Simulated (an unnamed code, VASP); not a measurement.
**One calculation of MoS2, two programs**

INCAR

```
SYSTEM = MoS2
ALGO = Normal
EDIFF = 1E-6
EDIFFG = -0.005
ENCUT = 600
GGA = PE
IBRION = 2
ISIF = 3
ISMEAR = -1
LASPH = .True.
LCHARG = .False.
LREAL = .False.
LWAVE = .False.
NELM = 80
NSW = 100
PREC = Accurate
SIGMA = 0.03
```

KPOINTS

```
k-points
0
Gamma
  11 11 6
  0 0 0
```

POSCAR

```
MoS2
1.0
    3.3644899017      0.0000000000      0.0000000000
   -1.6822449509      2.9137337257      0.0000000000
    0.0000000000      0.0000000000      5.3831838427
Mo S
1 2
Direct
    0.0000000000      0.0000000000      0.0000000000
    0.3333333333      0.6666666667      0.2500000000
    0.6666666667      0.3333333333      0.7500000000
```

Input for the unnamed code:

```yaml
crystal:
  lattice:
    - [3.3644899017, 0.0, 0.0]
    - [-1.6822449509, 2.9137337257, 0.0]
    - [0.0, 0.0, 5.3831838427]
  atoms:
    - { symbol: Mo, position: [0.0, 0.0, 0.0] }
    - { symbol: S, position: [0.3333333333, 0.6666666667, 0.25] }
    - { symbol: S, position: [0.6666666667, 0.3333333333, 0.75] }
kpoints:
  mp_grid: { grid: [11, 11, 6] }
scf:
  occupations: { method: fermi_dirac, width: 0.03 }
hamiltonian:
  xc: pbe
  pseudopotentials: { kind: paw }
output:
  forces: true
  stress: true
relax:
  f_tol: 0.005
  max_steps: 80
  cell: {}
```

Alike in both runs: task relaxation of cell and atoms; functional PBE; k mesh 11 × 11 × 6; occupations fermi-dirac, width 0.03 eV; no spin polarisation.

|  | VASP | unnamed code |
| --- | --- | --- |
| version | VASP 6.6.1 | unnamed code |
| potentials or method | VASP PAW PBE potentials, release 64 (Mo_sv, S) | PAW with the unnamed code's default frozen-core files, scalar-relativistic |
| plane-wave cutoff (eV) | 600 | 420 |
| valence electrons in the cell | 26 | 26 |

The unnamed code gave:

| Property | Result |
| --- | --- |
| relaxed volume (Å³/atom) | 20.25 |
| relaxed length of the cell vector where the two differ most in proportion (Å) | 6.884 |

**Question.** Which values does VASP return?

**Answer.** Relaxed volume (Å³/atom): 19.75; relaxed length of the cell vector where the two differ most in proportion (Å): 6.708.

Cost of the runs:

|  | unnamed code | VASP |
| --- | --- | --- |
| wall time | 56 s | not given |
| run on | 1 thread | 1 core |
| processor | Intel Xeon Platinum 8259CL (Skylake/Cascade Lake) | AMD EPYC 7R13 |
| launch command | `dft run input.yaml --threads 1 --pin off --max-ram 3072MiB --backend cpu --events-out ev --progress --plain --runs-dir out` | `mpirun -np 1 vasp_std > vasp.out` |

Each time is that of a single run on a host shared with other jobs, which can slow it. The unnamed code's time covers its whole relaxation, of 14 steps. The unnamed code was a development build.
